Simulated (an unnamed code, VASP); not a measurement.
Sb: VASP beside the unnamed code

File INCAR:

```
SYSTEM = Sb
  ALGO = Normal
  EDIFF = 1E-7
  ENCUT = 520
  GGA = CA
  ISIF = 2
  ISMEAR = -1
  LASPH = .True.
  LCHARG = .False.
  LREAL = .False.
  LWAVE = .False.
  NBANDS = 12
  NELM = 80
  PREC = Accurate
  SIGMA = 0.1
```

KPOINTS

```
k-points
0
Gamma
  9 9 9
  0 0 0
```

The input POSCAR:

```
Sb
1.0
    2.1456002536      1.2387628840      3.6587425366
   -2.1456002536      1.2387628840      3.6587425366
    0.0000000000     -2.4775257680      3.6587425366
Sb
2
Direct
    0.2359371474      0.2359371474      0.2359371474
    0.7640628526      0.7640628526      0.7640628526
```

Input for the unnamed code:

```yaml
crystal:
  lattice:
    - [2.1456002536, 1.238762884, 3.6587425366]
    - [-2.1456002536, 1.238762884, 3.6587425366]
    - [0.0, -2.477525768, 3.6587425366]
  atoms:
    - { symbol: Sb, position: [0.2359371474, 0.2359371474, 0.2359371474] }
    - { symbol: Sb, position: [0.7640628526, 0.7640628526, 0.7640628526] }
hamiltonian:
  xc: lda
  pseudopotentials:
    kind: paw
    paw:
      Sb: "pseudopotentials/Sb.paw"
basis:
  ecutwfc: 420
  fft_grid_basis: typed
kpoints:
  mp_grid: { grid: [9, 9, 9], shift: [0, 0, 0] }
magnetization:
  spin_polarized: false
scf:
  occupations: { method: fermi_dirac, width: 0.1 }
  lower_state_search: "off"
output:
  stress: true
```

Alike in both runs: task single point; functional LDA; k mesh 9 × 9 × 9; occupations fermi-dirac, width 0.1 eV; no spin polarisation.

```csv
,VASP,unnamed code
version,VASP 6.6.1,unnamed code
potentials or method,"VASP PAW LDA potentials, release 64 (Sb), cutoff 520 eV","plane waves (420 eV) with PAW, scalar-relativistic"
valence electrons in the cell,10,30
```

VASP gave:

```
pressure (GPa)                                                : 0.3
traceless stress, the component that is largest in VASP (GPa) : -0.06
```

**Question.** What did the unnamed code give for the same quantities?

**Answer.** Pressure (GPa): 0.0; traceless stress, the component that is largest in VASP (GPa): 0.00.

LDA's correlation is that of Perdew and Zunger in VASP and of Perdew and Wang (1992) in the unnamed code. VASP's potentials hold 10 valence electrons a cell and the unnamed code's 30, so a difference there can come from the potentials and not from the codes.

Neither program's run includes spin-orbit coupling.

Time and hardware:

- unnamed code: 3.4 s of wall time on 2 threads of an Intel Xeon Platinum 8259CL (Skylake/Cascade Lake), started by `dft run input.yaml --threads 2 --pin off --max-ram 5120MiB --backend cpu --events-out ev --progress --plain --runs-dir out`.

Each time is that of a single run on a shared host, so it is rough. A run may also have computed things that aren't shown. The unnamed code was a development build.
